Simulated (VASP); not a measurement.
# BaF2 (Fm-3m) in VASP: single point with PBE

Aim: the single point of BaF2 with PBE.

Program: VASP 6.6.1. These are calculated values, not measurements. Logs are shortened: lines on timing, memory, paths and dates and some standing lists are left out, and cuts for length are marked.

### Step 1. The cell of the first run

Symmetry: Fm-3m, No. 225, cubic system. The conventional cell has a = 5.751 Å, b = 5.751 Å, c = 5.751 Å, α = 90.00°, β = 90.00°, γ = 90.00°. Within 3.3 Å of Ba (site symmetry m-3m) lie 8 F at 2.49 Å. F (site symmetry -43m) has 4 Ba at 2.49 Å and 6 F at 2.88 Å within 3.3 Å.

### Step 2. Single point, PBE (Ca replaced by Ba, lengths x 1.081, strained)

Contents of INCAR:

```
PREC = Accurate ; ENCUT = 1350
EDIFF = 1E-6 ; ISMEAR = 0
SIGMA = 0.02 ; LREAL = F
LASPH = T ; NELM = 120
ALGO = Normal ; ISIF = 2
LWAVE = F ; LCHARG = F
GGA = PE ; NBANDS = 19
GGA_COMPAT = F
```

Contents of KPOINTS:

```
regular mesh
0
Gamma
  8 8 8
```

Contents of POSCAR:

```
BaF2
1.0
    0.0000000000      2.8753043753      2.8753043753
    2.8753043753      0.0000000000      2.8753043753
    2.8753043753      2.8753043753      0.0000000000
Ba F
1 2
Direct
    0.0000000000      0.0000000000      0.0000000000
    0.2500000000      0.2500000000      0.2500000000
    0.7500000000      0.7500000000      0.7500000000
```

Potentials or basis: VASP PAW PBE potentials, release 64 (Ba_sv, F_h).

On the command line:

```console
$ cat potpaw_PBE.64/Ba_sv/POTCAR potpaw_PBE.64/F_h/POTCAR > POTCAR
$ mpirun -np 1 vasp_std > vasp.out
```

OUTCAR:

```text
PREC = Accurate
   ENCUT = 1350
   EDIFF = 1E-6
   ISMEAR = 0
   LREAL = F
   LASPH = T
   NELM = 120
   ISIF = 2
   GGA = PE

 ion  position               nearest neighbor table
   1  0.000  0.000  0.000-   3 2.49   3 2.49   2 2.49   2 2.49   3 2.49   2 2.49   3 2.49   2 2.49

   2  0.250  0.250  0.250-   1 2.49   1 2.49   1 2.49   1 2.49
   3  0.750  0.750  0.750-   1 2.49   1 2.49   1 2.49   1 2.49

  LATTYP: Found a face centered cubic cell.
 ALAT       =     5.7506087506

  Lattice vectors:

 A1 = (   0.0000000000,   2.8753043753,   2.8753043753)
 A2 = (   2.8753043753,   0.0000000000,   2.8753043753)
 A3 = (   2.8753043753,   2.8753043753,   0.0000000000)

Analysis of symmetry for initial positions (statically):
=====================================================================
 Subroutine PRICEL returns:
 Original cell was already a primitive cell.

 Routine SETGRP: Setting up the symmetry group for a
 face centered cubic supercell.

 Subroutine GETGRP returns: Found 48 space group operations
 (whereof 48 operations were pure point group operations)
 out of a pool of 48 trial point group operations.

The static configuration has the point symmetry O_h .

Analysis of symmetry for dynamics (positions and initial velocities):
=====================================================================
 Subroutine PRICEL returns:
 Original cell was already a primitive cell.

 Routine SETGRP: Setting up the symmetry group for a
 face centered cubic supercell.

 Subroutine GETGRP returns: Found 48 space group operations
 (whereof 48 operations were pure point group operations)
 out of a pool of 48 trial point group operations.

The dynamic configuration has the point symmetry O_h .

 Subroutine INISYM returns: Found 48 space group operations
 (whereof 48 operations are pure point group operations),
 and found     1 'primitive' translations

----------------------------------------------------------------------------------------

                                     Primitive cell

  volume of cell :      47.5424

  direct lattice vectors                    reciprocal lattice vectors
     0.000000000  2.875304375  2.875304375    -0.173894633  0.173894633  0.173894633
     2.875304375  0.000000000  2.875304375     0.173894633 -0.173894633  0.173894633
     2.875304375  2.875304375  0.000000000     0.173894633  0.173894633 -0.173894633

  length of vectors
     4.066294443  4.066294443  4.066294443     0.301194340  0.301194340  0.301194340

  position of ions in fractional coordinates (direct lattice)
     0.000000000  0.000000000  0.000000000
     0.250000000  0.250000000  0.250000000
     0.750000000  0.750000000  0.750000000

  ion indices of the primitive-cell ions
   primitive index   ion index
                 1           1
                 2           2
                 3           3

----------------------------------------------------------------------------------------

 KPOINTS: regular mesh

Automatic generation of k-mesh.
 Grid dimensions read from file:
 generate k-points for:    8    8    8

 Generating k-lattice:

  Cartesian coordinates                     Fractional coordinates (reciprocal lattice)
    -0.021736829  0.021736829  0.021736829     0.125000000  0.000000000  0.000000000
     0.021736829 -0.021736829  0.021736829     0.000000000  0.125000000  0.000000000
     0.021736829  0.021736829 -0.021736829     0.000000000  0.000000000  0.125000000

  Length of vectors
     0.037649293  0.037649293  0.037649293

  Shift w.r.t. Gamma in fractional coordinates (k-lattice)
     0.000000000  0.000000000  0.000000000

 Subroutine IBZKPT returns following result:
 ===========================================

 Found     29 irreducible k-points:

 Following reciprocal coordinates:
            Coordinates               Weight
  0.000000  0.000000  0.000000      1.000000
  0.125000  0.000000  0.000000      8.000000
  0.250000  0.000000  0.000000      8.000000
  0.375000  0.000000  0.000000      8.000000
  0.500000  0.000000  0.000000      4.000000
  0.125000  0.125000  0.000000      6.000000
[... 16 lines left out ...]
  0.500000  0.250000  0.125000     48.000000
 -0.375000  0.250000  0.125000     24.000000
 [... further k-points ...]
   k-points           NKPTS =     29   k-points in BZ     NKDIM =     29   number of bands    NBANDS=     19
   number of dos      NEDOS =    301   number of ions     NIONS =      3
   total plane-waves  NPLWV = 125000
   dimension x,y,z NGX =    50 NGY =   50 NGZ =   50
   dimension x,y,z NGXF=   100 NGYF=  100 NGZF=  100
   ions per type =               1   2
   NGX,Y,Z   is equivalent  to a cutoff of  20.44, 20.44, 20.44 a.u.
   NGXF,Y,Z  is equivalent  to a cutoff of  40.88, 40.88, 40.88 a.u.
 SYSTEM =  unknown system
   PREC   = accura    normal or accurate (medium, high low for compatibility)
   ISTART =      0    job   : 0-new  1-cont  2-samecut
   ICHARG =      2    charge: 1-file 2-atom 10-const
   ISPIN  =      1    spin polarized calculation?
   LNONCOLLINEAR =      F non collinear calculations
   LSORBIT =      F    spin-orbit coupling
   LASPH  =      T    aspherical Exc in radial PAW
   ENCUT  = 1350.0 eV  99.22 Ry    9.96 a.u.  12.18 12.18 12.18*2*pi/ulx,y,z
   NELM   =    120;   NELMIN=  2; NELMDL= -5     # of ELM steps
   EDIFF  = 0.1E-05   stopping-criterion for ELM
   LREAL  =      F    real-space projection
   EDIFFG = 0.1E-04   stopping-criterion for IOM
   NSW    =      0    number of steps for IOM
   IBRION =     -1    ionic relax: 0-MD 1-quasi-New 2-CG
   NFREE  =      0    steps in history (QN), initial steepest desc. (CG)
   ISIF   =      2    stress and relaxation
   ISYM   =      2    0-nonsym 1-usesym 2-fastsym
   POTIM  = 0.5000    time-step for ionic-motion
   TEBEG  =    0.0;   TEEND  =   0.0 temperature during run
   PSTRESS=    0.0 pullay stress
   NELECT =      24.0000    total number of electrons
   NUPDOWN=      -1.0000    fix difference up-down
   EMIN   =  10.00;   EMAX   =-10.00  energy-range for DOS
   EFERMI =   0.00;   METHOD = LEGACY
   ISMEAR =     0;   SIGMA  =   0.02  broadening in eV -4-tet -1-fermi 0-gaus
   EFERMI_NEDOS =   21; number of points for ismear=-14 and -15
   IALGO  =     38    algorithm
   IMIX   =      4    mixing-type and parameters
     AMIX     =   0.40;   BMIX     =  1.00
     AMIX_MAG =   1.60;   BMIX_MAG =  1.00
  volume/ion in A,a.u.               =      15.85       106.94
  Fermi-wavevector in a.u.,A,eV,Ry     =   1.303521  2.463298 23.118576  1.699167
  Thomas-Fermi vector in A             =   2.434518
   LORBIT       =      0    0 simple, 1 ext, 2 COOP (PROOUT), +10 PAW based schemes
   GGA     = PE    functional components
   LHFCALC =     F    Hartree Fock is set to
   AEXX    =    0.0000 exact exchange contribution
   IVDW    =     0    specifies the selected vdW correction
   LEPSILON=     F    determine dielectric tensor
   LRPA    =     F    only Hartree local field effects (RPA)
 non-spin polarized calculation
 Gauss-broadening in eV      SIGMA  =   0.02
  energy-cutoff  :     1350.00
  volume of cell :       47.54
 maximum number of plane-waves:      5396
 NGX is ok and might be reduce to    50

 number of electron      23.9999998 magnetization

 Free energy of the ion-electron system (eV)
  ---------------------------------------------------
  ext. energy  EPLUGINS =         0.00000000
  ---------------------------------------------------
  free energy    TOTEN  =       -16.17850769 eV

  energy without entropy =      -16.17850769  energy(sigma->0) =      -16.17850769

 E-fermi :  -0.3067     XC(G=0):  -9.7853

 val. band max:       -0.4986024648   @ k =  -0.2500   0.2500   0.0000
 cond. band min:       6.9886839570   @ k =   0.5000   0.5000   0.0000
 fundamental gap:      7.4872864217
 Fermi energy:        -0.3067174119

 k-point     1 :       0.0000    0.0000    0.0000
  band No.  band energies     occupation
      1     -23.5837      2.00000
      2     -19.9794      2.00000
      3     -19.2633      2.00000
      4      -7.7574      2.00000
      5      -7.7574      2.00000
      6      -7.7574      2.00000
[... 11 lines left out ...]
     18      12.7240      0.00000
     19      16.3965      0.00000

 k-point     2 :       0.1250    0.0000    0.0000
  band No.  band energies     occupation
      1     -23.5003      2.00000
      2     -20.0081      2.00000
      3     -19.3763      2.00000
      4      -7.8311      2.00000
      5      -7.8211      2.00000
      6      -7.8211      2.00000
[... 11 lines left out ...]
     18      12.7216      0.00000
     19      15.7154      0.00000

 k-point     3 :       0.2500    0.0000    0.0000
  band No.  band energies     occupation
      1     -23.2754      2.00000
      2     -20.1073      2.00000
      3     -19.6427      2.00000
      4      -7.9683      2.00000
      5      -7.9638      2.00000
      6      -7.9638      2.00000
[... 11 lines left out ...]
     18      12.7276      0.00000
     19      14.7691      0.00000

 k-point     4 :       0.3750    0.0000    0.0000
  band No.  band energies     occupation
      1     -23.0014      2.00000
      2     -20.3155      2.00000
      3     -19.8486      2.00000
      4      -8.0937      2.00000
      5      -8.0937      2.00000
      6      -8.0647      2.00000
[... 11 lines left out ...]
     18      12.7565      0.00000
     19      15.1118      0.00000

 k-point     5 :       0.5000    0.0000    0.0000
  band No.  band energies     occupation
      1     -22.8648      2.00000
      2     -20.4547      2.00000
      3     -19.9039      2.00000
      4      -8.1445      2.00000
      5      -8.1445      2.00000
      6      -8.0959      2.00000
[... 11 lines left out ...]
     18      12.7786      0.00000
     19      15.9837      0.00000

 k-point     6 :       0.1250    0.1250    0.0000
  band No.  band energies     occupation
      1     -23.4719      2.00000
      2     -20.0149      2.00000
      3     -19.4170      2.00000
      4      -7.9208      2.00000
      5      -7.9208      2.00000
      6      -7.6953      2.00000
[... 11 lines left out ...]
     18      12.7734      0.00000
     19      16.4482      0.00000

 k-point     7 :       0.2500    0.1250    0.0000
  band No.  band energies     occupation
      1     -23.2916      2.00000
      2     -20.0780      2.00000
      3     -19.6466      2.00000
      4      -8.0828      2.00000
      5      -8.0795      2.00000
      6      -7.7151      2.00000
[... 11 lines left out ...]
     18      12.8238      0.00000
     19      15.4260      0.00000

 k-point     8 :       0.3750    0.1250    0.0000
  band No.  band energies     occupation
      1     -23.0250      2.00000
      2     -20.2366      2.00000
      3     -19.8950      2.00000
      4      -8.2072      2.00000
      5      -8.1905      2.00000
      6      -7.8508      2.00000
[... 256 lines left out ...]
 k-point    20 :      -0.3750    0.3750    0.0000
  band No.  band energies     occupation
      1     -22.5653      2.00000
      2     -20.4902      2.00000
      3     -20.2825      2.00000
      4      -8.5295      2.00000
      5      -8.5187      2.00000
      6      -7.6446      2.00000
[... 11 lines left out ...]
     18      15.1139      0.00000
     19      16.6937      0.00000

 k-point    21 :       0.5000    0.5000    0.0000
  band No.  band energies     occupation
      1     -22.5328      2.00000
      2     -20.5927      2.00000
      3     -20.2139      2.00000
      4      -8.6802      2.00000
      5      -8.6802      2.00000
      6      -7.2714      2.00000
[... 11 lines left out ...]
     18      14.7275      0.00000
     19      16.1709      0.00000

 k-point    22 :       0.3750    0.2500    0.1250
  band No.  band energies     occupation
      1     -23.0853      2.00000
      2     -20.1463      2.00000
      3     -19.8965      2.00000
      4      -8.2471      2.00000
      5      -8.2092      2.00000
      6      -7.7294      2.00000
[... 11 lines left out ...]
     18      13.1204      0.00000
     19      15.5896      0.00000

 k-point    23 :       0.5000    0.2500    0.1250
  band No.  band energies     occupation
      1     -22.8365      2.00000
      2     -20.3046      2.00000
      3     -20.1002      2.00000
      4      -8.3958      2.00000
      5      -8.1968      2.00000
      6      -7.8810      2.00000
[... 11 lines left out ...]
     18      13.5534      0.00000
     19      15.5974      0.00000

 k-point    24 :      -0.3750    0.2500    0.1250
  band No.  band energies     occupation
      1     -22.7136      2.00000
      2     -20.4322      2.00000
      3     -20.1425      2.00000
      4      -8.4533      2.00000
      5      -8.0755      2.00000
      6      -8.0581      2.00000
[... 11 lines left out ...]
     18      13.6552      0.00000
     19      15.8886      0.00000

 [... further k-points ...]

------------------------ aborting loop because EDIFF is reached ----------------------------------------

  FORCE on cell =-STRESS in cart. coord.  units (eV):
  Direction    XX          YY          ZZ          XY          YZ          ZX
  --------------------------------------------------------------------------------------
  -------------------------------------------------------------------------------------
  Total        7.9795468      7.9795468      7.9795468      0.0000000      0.0000000      0.0000000
  in kB      268.9102390    268.9102390    268.9102390      0.0000000      0.0000000      0.0000000
  external PRESSURE =     268.9102390 kB  Pullay stress =       0.0000000 kB

 VOLUME and BASIS-vectors are now :
 -----------------------------------------------------------------------------
  energy-cutoff  :     1350.00
  volume of cell :       47.54
      direct lattice vectors                 reciprocal lattice vectors
     0.000000000  2.875304375  2.875304375    -0.173894633  0.173894633  0.173894633
     2.875304375  0.000000000  2.875304375     0.173894633 -0.173894633  0.173894633
     2.875304375  2.875304375  0.000000000     0.173894633  0.173894633 -0.173894633

 POSITION                                       TOTAL-FORCE (eV/Angst)
 -----------------------------------------------------------------------------------
      0.00000      0.00000      0.00000         0.000000     -0.000000      0.000000
      1.43765      1.43765      1.43765         0.000000      0.000000     -0.000000
      4.31296      4.31296      4.31296        -0.000000      0.000000      0.000000
 -----------------------------------------------------------------------------------
    total drift:                               -0.000000      0.000000     -0.000000

  FREE ENERGIE OF THE ION-ELECTRON SYSTEM (eV)
  ---------------------------------------------------
  free  energy   TOTEN  =       -16.1785076867 eV

  energy  without entropy=      -16.1785076867  energy(sigma->0) =      -16.17850769
```

Wall time 97 s (1 thread of AMD EPYC 7R13 (Zen 3), shared host); peak memory 0.37 GiB.

What came out:

| Quantity | Value |
| --- | --- |
| Free energy | -16.1785 eV |
| Pressure | 26.9 GPa |
| Band gap on the k mesh | 7.49 eV (least direct gap 7.61 eV) |

Levels at points of the mesh, in eV from the valence-band top:
```csv
k point,band 10,band 11,band 12,band 13,band 14,band 15
"(0.00, 0.00, 0.00)",-0.31,-0.31,-0.31,7.69,9.84,9.84
"(0.50, 0.00, 0.00)",-0.39,-0.19,-0.19,9.95,9.95,10.45
"(0.50, 0.50, 0.00)",-0.52,-0.13,-0.13,7.49,10.09,11.94
```

Caveat: the cell differs from its parent crystal (Ca replaced by Ba, lengths x 1.081, strained); the cell stands under pressure; spin-orbit coupling is left out, which moves the levels of the heavy elements. A k mesh can miss the band edges.
